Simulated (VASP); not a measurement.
Set up this calculation in VASP 6.6.1, as the native input.

```yaml
Task: single point
Functional: PBEsol
Dispersion: D4
Potentials_or_basis: VASP PAW PBE potentials, release 64 (Ta_pv)
Cutoff: 500 eV
k_mesh: 18 × 18 × 18
Occupations: gaussian, width 0.1 eV
Spin: no spin polarisation
Dipole_correction: no
Further_INCAR_settings: ALGO = Normal; EDIFF = 1e-06; NBANDS = 12
```

The structure of Ta lies in POSCAR:

```
Ta
1.0
   -1.6358967562      1.6358967562      1.6358967562
    1.6358967562     -1.6358967562      1.6358967562
    1.6358967562      1.6358967562     -1.6358967562
Ta
1
Direct
    0.0000000000      0.0000000000      0.0000000000
```

One way to write it, as run:

INCAR

```
PREC = Accurate
ENCUT = 500
EDIFF = 1E-6
ISMEAR = 0
SIGMA = 0.1
LREAL = F
LASPH = T
NELM = 120
ALGO = Normal
ISIF = 2
LWAVE = F
LCHARG = T
GGA = PS
IVDW = 13
LELF = T
LVHAR = T
NBANDS = 12
GGA_COMPAT = F
```

KPOINTS

```
regular mesh
0
Gamma
  18 18 18
```

Potentials or basis: VASP PAW PBE potentials, release 64 (Ta_pv).

The run is started by

```console
$ cat potpaw_PBE.64/Ta_pv/POTCAR > POTCAR
$ mpirun -np 1 vasp_std > vasp.out
```

Results of the run:

The pressure is 0.2 GPa and the band gap on the k mesh is zero (an odd number of electrons rules out a gap without spin polarisation). The dispersion energy per atom is -0.191 eV.

Caveat: the PAW data sets were made with another functional, which shifts forces and pressure a little; spin-orbit coupling is left out, which moves the levels of the heavy elements.

Wall time 28 s on 1 thread of Intel Xeon 8481C (shared host), peak memory 0.17 GiB.
